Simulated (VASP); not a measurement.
# In2Ga3As3 (I4/mmm) in VASP: single point with PBE

Aim: the single point of In2Ga3As3 with PBE.

Program: VASP 6.6.1. These are calculated values, not measurements. Logs are shortened: lines on timing, memory, paths and dates and some standing lists are left out, and cuts for length are marked.

### 1 The cell of the first run

It takes space group I4/mmm (No. 139, tetragonal). Conventional cell: a = 5.526 Å, b = 5.526 Å, c = 11.860 Å, α = 90.00°, β = 90.00°, γ = 90.00°. Within 3.6 Å of In (site symmetry 4mm) lie 5 As at 2.76 to 2.77 Å and 1 Ga at 3.17 Å. Within 3.6 Å of Ga (site symmetry mmm) lie 2 Ga at 2.76 Å and 4 As at 2.76 to 2.96 Å. Ga (site symmetry 4/mmm) has 4 Ga at 2.76 Å and 2 In at 3.17 Å within 3.6 Å. Within 3.6 Å of As (site symmetry 4/mmm) lie 2 In at 2.76 Å and 4 Ga at 2.76 Å. Within 3.7 Å of As (site symmetry -4m2) lie 4 In at 2.77 Å and 2 Ga at 2.96 Å.

The cell was generated, and may not be a known phase.

### 2 Single point, PBE

INCAR

```
SYSTEM = In2Ga3As3
PREC = Accurate
ENCUT = 500
EDIFF = 1E-6
ISMEAR = 0
SIGMA = 0.2
LREAL = .FALSE.
LASPH = .TRUE.
NELM = 120
ALGO = Normal
ISIF = 2
LWAVE = .FALSE.
LCHARG = .TRUE.
GGA = PE
LELF = .TRUE.
LVHAR = .TRUE.
NBANDS = 50
GGA_COMPAT = .FALSE.
```

KPOINTS

```
regular mesh
0
G
  4 4 4
  0 0 0
```

POSCAR

```
In2Ga3As3
1.0
   -2.7628821399      2.7628821399      5.9298614973
    2.7628821399     -2.7628821399      5.9298614973
    2.7628821399      2.7628821399     -5.9298614973
In Ga As
2 3 3
Direct
    0.7672889057      0.7672889057      0.0000000000
    0.2327110943      0.2327110943      0.0000000000
    0.5000000000      0.0000000000      0.5000000000
    0.0000000000      0.5000000000      0.5000000000
    0.5000000000      0.5000000000      0.0000000000
    0.0000000000      0.0000000000      0.0000000000
    0.7500000000      0.2500000000      0.5000000000
    0.2500000000      0.7500000000      0.5000000000
```

Potentials or basis: VASP PAW PBE potentials, release 64 (In_d, Ga_d, As).

Command:

```
$ cat potpaw_PBE.64/In_d/POTCAR potpaw_PBE.64/Ga_d/POTCAR potpaw_PBE.64/As/POTCAR > POTCAR
$ mpirun -np 1 vasp_std > vasp.out
```

OUTCAR:

```text
SYSTEM = In2Ga3As3
   PREC = Accurate
   ENCUT = 500
   EDIFF = 1E-6
   ISMEAR = 0
   LREAL = .FALSE.
   LASPH = .TRUE.
   NELM = 120
   ISIF = 2
   GGA = PE

 ion  position               nearest neighbor table
   1  0.767  0.767  0.000-   6 2.76   7 2.77   8 2.77   7 2.77   8 2.77   5 3.17   2 3.93   2 3.93
                             2 3.93   2 3.93
   2  0.233  0.233  0.000-   6 2.76   8 2.77   7 2.77   7 2.77   8 2.77   5 3.17   1 3.93   1 3.93
                             1 3.93   1 3.93
   3  0.500  0.000  0.500-   5 2.76   6 2.76   5 2.76   6 2.76
   4  0.000  0.500  0.500-   5 2.76   6 2.76   6 2.76   5 2.76
   5  0.500  0.500  0.000-   3 2.76   4 2.76   3 2.76   4 2.76   1 3.17   2 3.17
   6  0.000  0.000  0.000-   1 2.76   2 2.76   3 2.76   4 2.76   4 2.76   3 2.76
   7  0.750  0.250  0.500-   1 2.77   2 2.77   1 2.77   2 2.77
   8  0.250  0.750  0.500-   1 2.77   2 2.77   1 2.77   2 2.77

  LATTYP: Found a body centered tetragonal cell.
 ALAT       =     5.5257642798
 C/A-ratio  =     2.1462593035

  Lattice vectors:

 A1 = (  -2.7628821399,   2.7628821399,   5.9298614973)
 A2 = (   2.7628821399,  -2.7628821399,   5.9298614973)
 A3 = (   2.7628821399,   2.7628821399,  -5.9298614973)

Analysis of symmetry for initial positions (statically):
=====================================================================
 Subroutine PRICEL returns:
 Original cell was already a primitive cell.

 Routine SETGRP: Setting up the symmetry group for a
 body centered tetragonal supercell.

 Subroutine GETGRP returns: Found 16 space group operations
 (whereof 16 operations were pure point group operations)
 out of a pool of 16 trial point group operations.

The static configuration has the point symmetry D_4h.

Analysis of symmetry for dynamics (positions and initial velocities):
=====================================================================
 Subroutine PRICEL returns:
 Original cell was already a primitive cell.

 Routine SETGRP: Setting up the symmetry group for a
 body centered tetragonal supercell.

 Subroutine GETGRP returns: Found 16 space group operations
 (whereof 16 operations were pure point group operations)
 out of a pool of 16 trial point group operations.

The dynamic configuration has the point symmetry D_4h.

 Subroutine INISYM returns: Found 16 space group operations
 (whereof 16 operations are pure point group operations),
 and found     1 'primitive' translations

[... 99 lines left out ...]
   NFREE  =      0    steps in history (QN), initial steepest desc. (CG)
   ISIF   =      2    stress and relaxation
   ISYM   =      2    0-nonsym 1-usesym 2-fastsym
   POTIM  = 0.5000    time-step for ionic-motion
   TEBEG  =    0.0;   TEEND  =   0.0 temperature during run
   PSTRESS=    0.0 pullay stress
   NELECT =      80.0000    total number of electrons
   NUPDOWN=      -1.0000    fix difference up-down
   EMIN   =  10.00;   EMAX   =-10.00  energy-range for DOS
   EFERMI =   0.00;   METHOD = LEGACY
   ISMEAR =     0;   SIGMA  =   0.20  broadening in eV -4-tet -1-fermi 0-gaus
   EFERMI_NEDOS =   21; number of points for ismear=-14 and -15
   IALGO  =     38    algorithm
   IMIX   =      4    mixing-type and parameters
     AMIX     =   0.40;   BMIX     =  1.00
     AMIX_MAG =   1.60;   BMIX_MAG =  1.00
  volume/ion in A,a.u.               =      22.63       152.73
  Fermi-wavevector in a.u.,A,eV,Ry     =   1.246891  2.356282 21.153475  1.554737
  Thomas-Fermi vector in A             =   2.381048
   LORBIT       =      0    0 simple, 1 ext, 2 COOP (PROOUT), +10 PAW based schemes
   GGA     = PE    functional components
   LHFCALC =     F    Hartree Fock is set to
   AEXX    =    0.0000 exact exchange contribution
   IVDW    =     0    specifies the selected vdW correction
   LEPSILON=     F    determine dielectric tensor
   LRPA    =     F    only Hartree local field effects (RPA)
 non-spin polarized calculation
 Gauss-broadening in eV      SIGMA  =   0.20
  energy-cutoff  :      500.00
  volume of cell :      181.06
 maximum number of plane-waves:      4618
 NGX is ok and might be reduce to    54

 number of electron      80.0000013 magnetization

 Free energy of the ion-electron system (eV)
  ---------------------------------------------------
  ext. energy  EPLUGINS =         0.00000000
  ---------------------------------------------------
  free energy    TOTEN  =       -27.58535249 eV

  energy without entropy =      -27.51850837  energy(sigma->0) =      -27.55193043

 E-fermi :   5.3224     XC(G=0): -10.1543

 val. band max:        5.3062206971   @ k =   0.2500   0.2500   0.2500
 cond. band min:       5.3329993248   @ k =   0.2500   0.2500   0.0000
 fundamental gap:      0.0267786277
 Fermi energy:         5.3224074176

 k-point     1 :       0.0000    0.0000    0.0000
  band No.  band energies     occupation
      1      -9.7616      2.00000
      2      -9.7435      2.00000
      3      -9.6585      2.00000
      4      -9.6585      2.00000
      5      -9.6361      2.00000
      6      -9.5438      2.00000
[... 678 lines left out ...]
     49      10.2871      0.00000
     50      11.2701      0.00000

------------------------ aborting loop because EDIFF is reached ----------------------------------------

  FORCE on cell =-STRESS in cart. coord.  units (eV):
  Direction    XX          YY          ZZ          XY          YZ          ZX
  --------------------------------------------------------------------------------------
  -------------------------------------------------------------------------------------
  Total       -0.0013768     -0.0013768      0.1640416      0.0000000     -0.0000000      0.0000000
  in kB       -0.0121828     -0.0121828      1.4515614      0.0000000     -0.0000000      0.0000000
  external PRESSURE =       0.4757319 kB  Pullay stress =       0.0000000 kB

 VOLUME and BASIS-vectors are now :
 -----------------------------------------------------------------------------
  energy-cutoff  :      500.00
  volume of cell :      181.06
      direct lattice vectors                 reciprocal lattice vectors
    -2.762882140  2.762882140  5.929861497     0.000000000  0.180970441  0.084319001
     2.762882140 -2.762882140  5.929861497     0.180970441  0.000000000  0.084319001
     2.762882140  2.762882140 -5.929861497     0.180970441  0.180970441  0.000000000

 POSITION                                       TOTAL-FORCE (eV/Angst)
 -----------------------------------------------------------------------------------
      0.00000      0.00000      9.09983         0.000000      0.000000     -0.083154
      0.00000      0.00000      2.75989         0.000000      0.000000      0.083154
      0.00000      2.76288      0.00000        -0.000000     -0.000000      0.000000
      2.76288      0.00000      0.00000        -0.000000     -0.000000     -0.000000
      0.00000      0.00000      5.92986        -0.000000     -0.000000      0.000000
      0.00000      0.00000      0.00000        -0.000000     -0.000000      0.000000
      0.00000      2.76288      2.96493        -0.000000     -0.000000      0.000000
      2.76288      0.00000      2.96493        -0.000000     -0.000000      0.000000
 -----------------------------------------------------------------------------------
    total drift:                                0.000000     -0.000000      0.000000

  FREE ENERGIE OF THE ION-ELECTRON SYSTEM (eV)
  ---------------------------------------------------
  free  energy   TOTEN  =       -27.5853524891 eV

  energy  without entropy=      -27.5185083663  energy(sigma->0) =      -27.55193043
```

It took 3.5 min on 1 thread of Intel Xeon 8481C, shared host; peak memory 0.43 GiB.

Results:

- Free energy: -27.5854 eV
- Pressure: 0.0 GPa
- Largest force: 0.083 eV/Å
- Band gap on the k mesh: zero (bands 40 and 41 overlap by 2.10 eV)

Forces on the atoms (eV/Å):
```
In   0.000  0.000 -0.083
In   0.000  0.000  0.083
Ga   0.000  0.000  0.000
Ga   0.000  0.000  0.000
Ga   0.000  0.000  0.000
As   0.000  0.000  0.000
As   0.000  0.000  0.000
As   0.000  0.000  0.000
```

Caveat: spin-orbit coupling is left out, which moves the levels of the heavy elements.

The gap in the log of VASP goes by the Fermi energy; the results here count the filled bands.